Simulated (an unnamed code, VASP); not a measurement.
C in VASP and in the unnamed code

```
C
1.0
     2.48962    0.00000    0.00000
    -1.24481    2.15608    0.00000
     0.00000    0.00000    8.21427
C
8
Cartesian
  -0.1140 0.0000 0.7634
  0.1140 0.0000 4.8705
  0.1140 0.0000 3.3437
  -0.1140 0.0000 7.4509
  -0.0945 1.4374 1.2777
  1.3393 0.7187 5.3848
  0.0945 1.4374 2.8295
  1.1504 0.7187 6.9366
```

Change from the starting cell: mode 4 frozen in at -0.114 Å and mode 5 at +0.000 Å (largest displacements).

Alike in both runs: task single point; functional LDA; k mesh 12 × 12 × 4; occupations gaussian, width 0.05 eV; no spin polarisation.

```csv
,VASP,unnamed code
version,VASP 6.6.1,unnamed code
potentials or method,"VASP PAW LDA potentials, release 64 (C), cutoff 520 eV","scalar-relativistic, plane waves, PAW"
valence electrons in the cell,32,32
```

The unnamed code gave:

| Property | Result |
| --- | --- |
| gap on the k mesh at the Fermi level (eV) | 4.61 |
| least direct gap on the mesh (eV) | 5.36 |
| pressure (GPa) | 0.1 |
| traceless stress, the component that is largest in VASP (GPa) | -1.09 |
| rms of the force components (eV/Å) | 0.417 |

What did VASP give for the same quantities?

gap on the k mesh at the Fermi level (eV): 4.60; least direct gap on the mesh (eV): 5.36; pressure (GPa): 1.8; traceless stress, the component that is largest in VASP (GPa): -1.07; rms of the force components (eV/Å): 0.416.

LDA's correlation is that of Perdew and Zunger in VASP and of Perdew and Wang (1992) in the unnamed code. Atom by atom the forces differ by 0.006 eV/Å (rms over components).

Run times:

|  | VASP | unnamed code |
| --- | --- | --- |
| wall time | not given | 18 s |
| run on | 1 core | 2 threads |
| processor | Intel Xeon Platinum 8259CL (Skylake/Cascade Lake) | Arm Neoverse N1 |
| launch command | `mpirun -np 1 vasp_std > vasp.out` | `dft run input.yaml --threads 2 --pin off --max-ram 4096MiB --backend cpu --events-out ev --progress --plain --runs-dir out` |

Each time is that of a single run on a shared host, so it is rough. A run may also have computed things that aren't shown. The unnamed code was a development build.
